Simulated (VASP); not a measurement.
A run of VASP 6.6.1 is set up as follows.

File INCAR:

```
SYSTEM = SrAl2O5
PREC     = Accurate       ! precision mode
ENCUT    = 600            ! plane-wave cutoff, eV
EDIFF    = 1E-6           ! SCF threshold, eV
ISMEAR   = 0              ! smearing method
SIGMA    = 0.2            ! smearing width, eV
LREAL    = .FALSE.        ! projectors in reciprocal space
LASPH    = .TRUE.         ! aspherical terms in the spheres
NELM     = 120            ! most SCF steps
ALGO     = Normal         ! electronic algorithm
ISIF     = 2              ! what is computed and relaxed
LWAVE    = .FALSE.        ! write WAVECAR
LCHARG   = .FALSE.        ! write CHGCAR
GGA      = PE             ! functional
NBANDS   = 33             ! bands
GGA_COMPAT= .FALSE.
```

The input KPOINTS:

```
regular mesh
0
G
  4 4 3
  0 0 0
```

The input POSCAR:

```
SrAl2O5
1.0
    4.4303914813     -0.0000000027      0.0000000000
   -2.2151957383      3.8368315729      0.0000000000
    0.0000000000      0.0000000000      6.1058392537
Sr Al O
1 2 5
Direct
    0.0000000000      0.0000000000      0.5000000000
    0.3333333333      0.6666666667      0.0000000000
    0.6666666667      0.3333333333      0.0000000000
    0.3333333333      0.6666666667      0.7221922017
    0.6666666667      0.3333333333      0.7221922017
    0.6666666667      0.3333333333      0.2778077983
    0.3333333333      0.6666666667      0.2778077983
    0.0000000000      0.0000000000      0.0000000000
```

Potentials or basis: VASP PAW PBE potentials, release 64 (Sr_sv, Al, O).

Run with:

```sh
$ cat potpaw_PBE.64/Sr_sv/POTCAR potpaw_PBE.64/Al/POTCAR potpaw_PBE.64/O/POTCAR > POTCAR
$ mpirun -np 1 vasp_std > vasp.out
```

Question: Estimate the largest force.

Answer: 0.105 eV/Å.

Question: Predict the band gap on the k mesh.

Answer: Zero (bands 23 and 24 overlap by 0.11 eV).

Question: Estimate the pressure.

Answer: -0.2 GPa.

Stress tensor (GPa, compression positive):
```
-0.58  0.00  0.00
 0.00 -0.58  0.00
 0.00  0.00  0.71
```

Caveat: the k points lie up to 0.41 Å⁻¹ apart.

Timing: the PBE single point behind this (8 atoms in its input) took 47 s of wall time on one MPI rank of Intel Xeon (Emerald Rapids). The host was shared, so the time is rough.
